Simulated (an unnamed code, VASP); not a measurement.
**One calculation of TiGe4, two programs**

```
Ti Ge
1.0
     2.49177   -2.49338    0.00000
     2.49177    2.49338    0.00000
     0.00000    0.00000    7.78168
Ti Ge
1 4
Direct
  0.00000 0.00000 0.50000
  0.00000 0.00000 0.00000
  0.50000 0.50000 0.33373
  0.50000 0.50000 0.66627
  0.50000 0.50000 0.00000
```

Alike in both runs: functional PBE; k mesh 6 × 6 × 2; occupations gaussian, width 0.1 eV; no spin polarisation.

The unnamed code relaxed the structure, and its values are those at the end. VASP's run is a single point on that final structure, the one shown.

|  | VASP | unnamed code |
| --- | --- | --- |
| version | VASP 6.6.1 | unnamed code |
| potentials or method | VASP PAW PBE potentials, release 64 (Ti_sv, Ge_d) | scalar-relativistic, plane waves, PAW |
| plane-wave cutoff (eV) | 520 | 420 |
| valence electrons in the cell | 68 | 68 |

|  | VASP | unnamed code | unnamed code less VASP |
| --- | --- | --- | --- |
| gap on the k mesh at the Fermi level (eV) | none | none | - |
| pressure (GPa) | 0.2 | 0.1 | -0.09 |
| rms of the force components (eV/Å) | 0.011 | 0.010 | -0.0004 |

A gap of «none» marks a metal or a gap that the smearing closes. With one functional, cell and mesh, what is left measures potentials, basis and numerics.

The k mesh is coarse, so the values compare programs but aren't converged.

Time and hardware:

- unnamed code: 83 s of wall time on 1 thread of an Intel Xeon at 2.5 GHz (Skylake/Cascade Lake), started by `dft run input.yaml --threads 1 --pin off --max-ram 2560MiB --backend cpu --events-out ev --progress --plain --runs-dir out`.

Each run was timed once on a shared host, so it is rough. The unnamed code's time covers its whole relaxation, of 6 steps. The unnamed code was a development build.
